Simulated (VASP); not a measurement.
# TaGe3W2 (P-4m2) in VASP: single point with PBE

Aim: the single point of TaGe3W2 with PBE.

Program: VASP 6.6.1. These are calculated values, not measurements. Logs are shortened: lines on timing, memory, paths and dates and some standing lists are left out, and cuts for length are marked.

## 1. The cell of the first run

It takes space group P-4m2 (No. 115, tetragonal). The conventional cell has a = 3.695 Å, b = 3.695 Å, c = 7.620 Å, α = 90.00°, β = 90.00°, γ = 90.00°. Within 3.5 Å of Ta (site symmetry -4m2) lie 8 Ge at 2.61 to 3.44 Å and 4 W at 2.73 Å. Ge (site symmetry 2mm) has 5 W at 2.71 to 2.76 Å and 10 Ge at 3.19 to 3.70 Å and 2 Ta at 3.44 Å within 3.7 Å. Ge (site symmetry -4m2) has 4 Ta at 2.61 Å and 4 W at 2.73 Å and 4 Ge at 3.44 Å within 3.5 Å. Within 3.7 Å of W (site symmetry 2mm) lie 7 Ge at 2.71 to 2.76 Å and 2 Ta at 2.73 Å and 4 W at 3.70 Å.

The cell was generated, and may not be a known phase.

## 2. Single point, PBE

File INCAR:

```
SYSTEM = TaGe3W2
PREC     = Accurate       ! precision mode
ENCUT    = 500            ! plane-wave cutoff, eV
EDIFF    = 1E-6           ! SCF threshold, eV
ISMEAR   = 0              ! smearing method
SIGMA    = 0.2            ! smearing width, eV
LREAL    = .FALSE.        ! projectors in reciprocal space
LASPH    = .TRUE.         ! aspherical terms in the spheres
NELM     = 120            ! most SCF steps
ALGO     = Normal         ! electronic algorithm
ISIF     = 2              ! what is computed and relaxed
LWAVE    = .FALSE.        ! write WAVECAR
LCHARG   = .FALSE.        ! write CHGCAR
GGA      = PE             ! functional
NBANDS   = 50             ! bands
GGA_COMPAT= .FALSE.
```

File KPOINTS:

```
regular mesh
0
G
  5 5 2
  0 0 0
```

File POSCAR:

```
TaGe3W2
1.0
    3.6950469374      0.0000000000      0.0000000000
    0.0000000000      3.6950469374      0.0000000000
    0.0000000000      0.0000000000      7.6198120248
Ta Ge W
1 3 2
Direct
    0.5000000000      0.5000000000      0.0000000000
    0.5000000000      0.0000000000      0.3801315610
    0.0000000000      0.5000000000      0.6198684390
    0.0000000000      0.0000000000      0.0000000000
    0.5000000000      0.0000000000      0.7355727950
    0.0000000000      0.5000000000      0.2644272050
```

Potentials or basis: VASP PAW PBE potentials, release 64 (Ta_pv, Ge_d, W_sv).

The run is started by

```console
$ cat potpaw_PBE.64/Ta_pv/POTCAR potpaw_PBE.64/Ge_d/POTCAR potpaw_PBE.64/W_sv/POTCAR > POTCAR
$ mpirun -np 1 vasp_std > vasp.out
```

OUTCAR:

```text
SYSTEM = TaGe3W2
   PREC = Accurate
   ENCUT = 500
   EDIFF = 1E-6
   ISMEAR = 0
   LREAL = .FALSE.
   LASPH = .TRUE.
   NELM = 120
   ISIF = 2
   GGA = PE

 ion  position               nearest neighbor table
   1  0.500  0.500  0.000-   4 2.61   4 2.61   4 2.61   4 2.61   5 2.73   6 2.73   6 2.73   5 2.73

   2  0.500  0.000  0.380-   5 2.71   6 2.76   6 2.76   6 2.76   6 2.76
   3  0.000  0.500  0.620-   6 2.71   5 2.76   5 2.76   5 2.76   5 2.76
   4  0.000  0.000  0.000-   1 2.61   1 2.61   1 2.61   1 2.61   6 2.73   6 2.73   5 2.73   5 2.73

   5  0.500  0.000  0.736-   2 2.71   1 2.73   4 2.73   1 2.73   4 2.73   3 2.76   3 2.76   3 2.76
                             3 2.76
   6  0.000  0.500  0.264-   3 2.71   1 2.73   4 2.73   4 2.73   1 2.73   2 2.76   2 2.76   2 2.76
                             2 2.76

  LATTYP: Found a simple tetragonal cell.
 ALAT       =     3.6950469374
 C/A-ratio  =     2.0621692103

  Lattice vectors:

 A1 = (   3.6950469374,   0.0000000000,   0.0000000000)
 A2 = (   0.0000000000,   3.6950469374,   0.0000000000)
 A3 = (   0.0000000000,   0.0000000000,   7.6198120248)

Analysis of symmetry for initial positions (statically):
=====================================================================
 Subroutine PRICEL returns:
 Original cell was already a primitive cell.

 Routine SETGRP: Setting up the symmetry group for a
 simple tetragonal supercell.

 Subroutine GETGRP returns: Found  8 space group operations
 (whereof  8 operations were pure point group operations)
 out of a pool of 16 trial point group operations.

The static configuration has the point symmetry D_2d.

Analysis of symmetry for dynamics (positions and initial velocities):
=====================================================================
 Subroutine PRICEL returns:
 Original cell was already a primitive cell.

 Routine SETGRP: Setting up the symmetry group for a
 simple tetragonal supercell.

 Subroutine GETGRP returns: Found  8 space group operations
 (whereof  8 operations were pure point group operations)
 out of a pool of 16 trial point group operations.

The dynamic configuration has the point symmetry D_2d.

 Subroutine INISYM returns: Found  8 space group operations
 (whereof  8 operations are pure point group operations),
 and found     1 'primitive' translations

----------------------------------------------------------------------------------------

                                     Primitive cell

  volume of cell :     104.0361

  direct lattice vectors                    reciprocal lattice vectors
     3.695046937  0.000000000  0.000000000     0.270632557  0.000000000  0.000000000
     0.000000000  3.695046937  0.000000000     0.000000000  0.270632557  0.000000000
     0.000000000  0.000000000  7.619812025     0.000000000  0.000000000  0.131236833

  length of vectors
     3.695046937  3.695046937  7.619812025     0.270632557  0.270632557  0.131236833

  position of ions in fractional coordinates (direct lattice)
     0.500000000  0.500000000  0.000000000
     0.500000000  0.000000000  0.380131561
     0.000000000  0.500000000  0.619868439
     0.000000000  0.000000000  0.000000000
     0.500000000  0.000000000  0.735572795
     0.000000000  0.500000000  0.264427205

  ion indices of the primitive-cell ions
   primitive index   ion index
                 1           1
                 2           2
                 3           3
                 4           4
                 5           5
                 6           6

----------------------------------------------------------------------------------------

 KPOINTS: regular mesh

Automatic generation of k-mesh.
 Grid dimensions read from file:
 generate k-points for:    5    5    2

 Generating k-lattice:

  Cartesian coordinates                     Fractional coordinates (reciprocal lattice)
     0.054126511  0.000000000  0.000000000     0.200000000  0.000000000  0.000000000
     0.000000000  0.054126511  0.000000000     0.000000000  0.200000000  0.000000000
     0.000000000  0.000000000  0.065618417     0.000000000  0.000000000  0.500000000

  Length of vectors
     0.054126511  0.054126511  0.065618417

  Shift w.r.t. Gamma in fractional coordinates (k-lattice)
     0.000000000  0.000000000  0.000000000

 Subroutine IBZKPT returns following result:
 ===========================================

 Found     12 irreducible k-points:

 Following reciprocal coordinates:
            Coordinates               Weight
  0.000000  0.000000  0.000000      1.000000
  0.200000  0.000000  0.000000      4.000000
  0.400000  0.000000  0.000000      4.000000
  0.200000  0.200000  0.000000      4.000000
  0.400000  0.200000  0.000000      8.000000
  0.400000  0.400000  0.000000      4.000000
  0.000000  0.000000  0.500000      1.000000
  0.200000  0.000000  0.500000      4.000000
  0.400000  0.000000  0.500000      4.000000
  0.200000  0.200000  0.500000      4.000000
  0.400000  0.200000  0.500000      8.000000
  0.400000  0.400000  0.500000      4.000000
   k-points           NKPTS =     12   k-points in BZ     NKDIM =     12   number of bands    NBANDS=     50
   number of dos      NEDOS =    301   number of ions     NIONS =      6
   total plane-waves  NPLWV =  43904
   dimension x,y,z NGX =    28 NGY =   28 NGZ =   56
   dimension x,y,z NGXF=    56 NGYF=   56 NGZF=  112
   ions per type =               1   3   2
   NGX,Y,Z   is equivalent  to a cutoff of  12.60, 12.60, 12.22 a.u.
   NGXF,Y,Z  is equivalent  to a cutoff of  25.20, 25.20, 24.44 a.u.
 SYSTEM =  TaGe3W2
   PREC   = accura    normal or accurate (medium, high low for compatibility)
   ISTART =      0    job   : 0-new  1-cont  2-samecut
   ICHARG =      2    charge: 1-file 2-atom 10-const
   ISPIN  =      1    spin polarized calculation?
   LNONCOLLINEAR =      F non collinear calculations
   LSORBIT =      F    spin-orbit coupling
   LASPH  =      T    aspherical Exc in radial PAW
   ENCUT  =  500.0 eV  36.75 Ry    6.06 a.u.   6.74  6.74 13.89*2*pi/ulx,y,z
   NELM   =    120;   NELMIN=  2; NELMDL= -5     # of ELM steps
   EDIFF  = 0.1E-05   stopping-criterion for ELM
   LREAL  =      F    real-space projection
   EDIFFG = 0.1E-04   stopping-criterion for IOM
   NSW    =      0    number of steps for IOM
   IBRION =     -1    ionic relax: 0-MD 1-quasi-New 2-CG
   NFREE  =      0    steps in history (QN), initial steepest desc. (CG)
   ISIF   =      2    stress and relaxation
   ISYM   =      2    0-nonsym 1-usesym 2-fastsym
   POTIM  = 0.5000    time-step for ionic-motion
   TEBEG  =    0.0;   TEEND  =   0.0 temperature during run
   PSTRESS=    0.0 pullay stress
   NELECT =      81.0000    total number of electrons
   NUPDOWN=      -1.0000    fix difference up-down
   EMIN   =  10.00;   EMAX   =-10.00  energy-range for DOS
   EFERMI =   0.00;   METHOD = LEGACY
   ISMEAR =     0;   SIGMA  =   0.20  broadening in eV -4-tet -1-fermi 0-gaus
   EFERMI_NEDOS =   21; number of points for ismear=-14 and -15
   IALGO  =     38    algorithm
   IMIX   =      4    mixing-type and parameters
     AMIX     =   0.40;   BMIX     =  1.00
     AMIX_MAG =   1.60;   BMIX_MAG =  1.00
  volume/ion in A,a.u.               =      17.34       117.01
  Fermi-wavevector in a.u.,A,eV,Ry     =   1.506058  2.846037 30.860892  2.268212
  Thomas-Fermi vector in A             =   2.616826
   LORBIT       =      0    0 simple, 1 ext, 2 COOP (PROOUT), +10 PAW based schemes
   GGA     = PE    functional components
   LHFCALC =     F    Hartree Fock is set to
   AEXX    =    0.0000 exact exchange contribution
   IVDW    =     0    specifies the selected vdW correction
   LEPSILON=     F    determine dielectric tensor
   LRPA    =     F    only Hartree local field effects (RPA)
 non-spin polarized calculation
 Gauss-broadening in eV      SIGMA  =   0.20
  energy-cutoff  :      500.00
  volume of cell :      104.04
 maximum number of plane-waves:      2659
 NGX is ok and might be reduce to    28

 number of electron      81.0000019 magnetization

 Free energy of the ion-electron system (eV)
  ---------------------------------------------------
  ext. energy  EPLUGINS =         0.00000000
  ---------------------------------------------------
  free energy    TOTEN  =       -49.32439740 eV

  energy without entropy =      -49.25305550  energy(sigma->0) =      -49.28872645

 E-fermi :   8.1160     XC(G=0): -12.3120

 val. band max:        8.1073868941   @ k =   0.4000   0.4000   0.5000
 cond. band min:       8.1316992725   @ k =   0.2000   0.2000   0.5000
 fundamental gap:      0.0243123784
 Fermi energy:         8.1159805474

 k-point     1 :       0.0000    0.0000    0.0000
  band No.  band energies     occupation
      1     -65.8858      2.00000
      2     -65.8858      2.00000
      3     -30.2207      2.00000
      4     -30.2207      2.00000
      5     -30.1000      2.00000
      6     -30.0792      2.00000
[... 42 lines left out ...]
     49      11.9370      0.00000
     50      12.8231      0.00000

 k-point     2 :       0.2000    0.0000    0.0000
  band No.  band energies     occupation
      1     -65.8855      2.00000
      2     -65.8854      2.00000
      3     -30.2358      2.00000
      4     -30.2194      2.00000
      5     -30.0985      2.00000
      6     -30.0821      2.00000
[... 42 lines left out ...]
     49      11.8616      0.00000
     50      12.9376      0.00000

 k-point     3 :       0.4000    0.0000    0.0000
  band No.  band energies     occupation
      1     -65.8851      2.00000
      2     -65.8850      2.00000
      3     -30.2600      2.00000
      4     -30.2173      2.00000
      5     -30.0961      2.00000
      6     -30.0905      2.00000
[... 42 lines left out ...]
     49      12.2809      0.00000
     50      13.0940      0.00000

 k-point     4 :       0.2000    0.2000    0.0000
  band No.  band energies     occupation
      1     -65.8852      2.00000
      2     -65.8852      2.00000
      3     -30.2347      2.00000
      4     -30.2337      2.00000
      5     -30.0970      2.00000
      6     -30.0837      2.00000
[... 42 lines left out ...]
     49      11.9341      0.00000
     50      12.4903      0.00000

 k-point     5 :       0.4000    0.2000    0.0000
  band No.  band energies     occupation
      1     -65.8848      2.00000
      2     -65.8847      2.00000
      3     -30.2580      2.00000
      4     -30.2316      2.00000
      5     -30.0945      2.00000
      6     -30.0894      2.00000
[... 42 lines left out ...]
     49      12.1607      0.00000
     50      13.0030      0.00000

 k-point     6 :       0.4000    0.4000    0.0000
  band No.  band energies     occupation
      1     -65.8843      2.00000
      2     -65.8843      2.00000
      3     -30.2560      2.00000
      4     -30.2535      2.00000
      5     -30.0913      2.00000
      6     -30.0885      2.00000
[... 42 lines left out ...]
     49      11.3134      0.00000
     50      11.8291      0.00000

 k-point     7 :       0.0000    0.0000    0.5000
  band No.  band energies     occupation
      1     -65.8859      2.00000
      2     -65.8856      2.00000
      3     -30.2207      2.00000
      4     -30.2207      2.00000
      5     -30.1055      2.00000
      6     -30.0736      2.00000
[... 42 lines left out ...]
     49      12.7861      0.00000
     50      12.7877      0.00000

 k-point     8 :       0.2000    0.0000    0.5000
  band No.  band energies     occupation
      1     -65.8856      2.00000
      2     -65.8854      2.00000
      3     -30.2358      2.00000
      4     -30.2194      2.00000
      5     -30.1026      2.00000
      6     -30.0772      2.00000
[... 42 lines left out ...]
     49      11.9060      0.00000
     50      13.3797      0.00000

 k-point     9 :       0.4000    0.0000    0.5000
  band No.  band energies     occupation
      1     -65.8851      2.00000
      2     -65.8850      2.00000
      3     -30.2602      2.00000
      4     -30.2173      2.00000
      5     -30.0963      2.00000
      6     -30.0875      2.00000
[... 42 lines left out ...]
     49      12.7808      0.00000
     50      13.2835      0.00000

 k-point    10 :       0.2000    0.2000    0.5000
  band No.  band energies     occupation
      1     -65.8853      2.00000
      2     -65.8852      2.00000
      3     -30.2342      2.00000
      4     -30.2342      2.00000
      5     -30.1002      2.00000
      6     -30.0796      2.00000
[... 42 lines left out ...]
     49      11.3714      0.00000
     50      12.4349      0.00000

 k-point    11 :       0.4000    0.2000    0.5000
  band No.  band energies     occupation
      1     -65.8848      2.00000
      2     -65.8847      2.00000
      3     -30.2581      2.00000
      4     -30.2317      2.00000
      5     -30.0947      2.00000
      6     -30.0871      2.00000
[... 42 lines left out ...]
     49      12.1444      0.00000
     50      12.7976      0.00000

 k-point    12 :       0.4000    0.4000    0.5000
  band No.  band energies     occupation
      1     -65.8843      2.00000
      2     -65.8843      2.00000
      3     -30.2548      2.00000
      4     -30.2548      2.00000
      5     -30.0914      2.00000
      6     -30.0878      2.00000
[... 42 lines left out ...]
     49      10.8987      0.00000
     50      11.9793      0.00000

------------------------ aborting loop because EDIFF is reached ----------------------------------------

  FORCE on cell =-STRESS in cart. coord.  units (eV):
  Direction    XX          YY          ZZ          XY          YZ          ZX
  --------------------------------------------------------------------------------------
  -------------------------------------------------------------------------------------
  Total        0.2757165      0.2757165      0.1244729      0.0000000      0.0000000      0.0000000
  in kB        4.2460892      4.2460892      1.9169081      0.0000000      0.0000000      0.0000000
  external PRESSURE =       3.4696955 kB  Pullay stress =       0.0000000 kB

 VOLUME and BASIS-vectors are now :
 -----------------------------------------------------------------------------
  energy-cutoff  :      500.00
  volume of cell :      104.04
      direct lattice vectors                 reciprocal lattice vectors
     3.695046937  0.000000000  0.000000000     0.270632557  0.000000000  0.000000000
     0.000000000  3.695046937  0.000000000     0.000000000  0.270632557  0.000000000
     0.000000000  0.000000000  7.619812025     0.000000000  0.000000000  0.131236833

 POSITION                                       TOTAL-FORCE (eV/Angst)
 -----------------------------------------------------------------------------------
      1.84752      1.84752      0.00000         0.000000      0.000000      0.000000
      1.84752      0.00000      2.89653         0.000000     -0.000000      0.010113
      0.00000      1.84752      4.72328         0.000000     -0.000000     -0.010113
      0.00000      0.00000      0.00000        -0.000000     -0.000000      0.000000
      1.84752      0.00000      5.60493        -0.000000     -0.000000      0.008817
      0.00000      1.84752      2.01489         0.000000     -0.000000     -0.008817
 -----------------------------------------------------------------------------------
    total drift:                                0.000000      0.000000      0.000000

  FREE ENERGIE OF THE ION-ELECTRON SYSTEM (eV)
  ---------------------------------------------------
  free  energy   TOTEN  =       -49.3243973962 eV

  energy  without entropy=      -49.2530555012  energy(sigma->0) =      -49.28872645
```

Run time: 74 s. Hardware: 1 thread of Intel Xeon (Emerald Rapids), shared host; peak memory 0.22 GiB.

Results:

* Free energy: -49.3244 eV
* Pressure: 0.3 GPa
* Largest force: 0.010 eV/Å
* Band gap on the k mesh: zero (an odd number of electrons rules out a gap without spin polarisation)

Forces on the atoms (eV/Å):
```
Ta   0.000  0.000  0.000
Ge   0.000  0.000  0.010
Ge   0.000  0.000 -0.010
Ge   0.000  0.000  0.000
W    0.000  0.000  0.009
W    0.000  0.000 -0.009
```

Stress tensor (GPa, compression positive):
```
0.42 0.00 0.00
0.00 0.42 0.00
0.00 0.00 0.19
```

Levels at points of the mesh, in eV from the Fermi level:
| k point | band 38 | band 39 | band 40 | band 41 | band 42 | band 43 |
| --- | --- | --- | --- | --- | --- | --- |
| (0.00, 0.00, 0.00) | -1.33 | -0.68 | -0.38 | -0.38 | 0.27 | 1.63 |
| (0.00, 0.00, 0.50) | -0.64 | -0.45 | -0.45 | -0.36 | 0.18 | 0.46 |

Caveat: the k points lie up to 0.41 Å⁻¹ apart, too coarse for converged energies and pressures of a metal; spin-orbit coupling is left out, which moves the levels of the heavy elements; an odd number of electrons without spin polarisation forces a metal; a magnetic or distorted state may lie lower.

The gap in the log of VASP goes by the Fermi energy; the results here count the filled bands.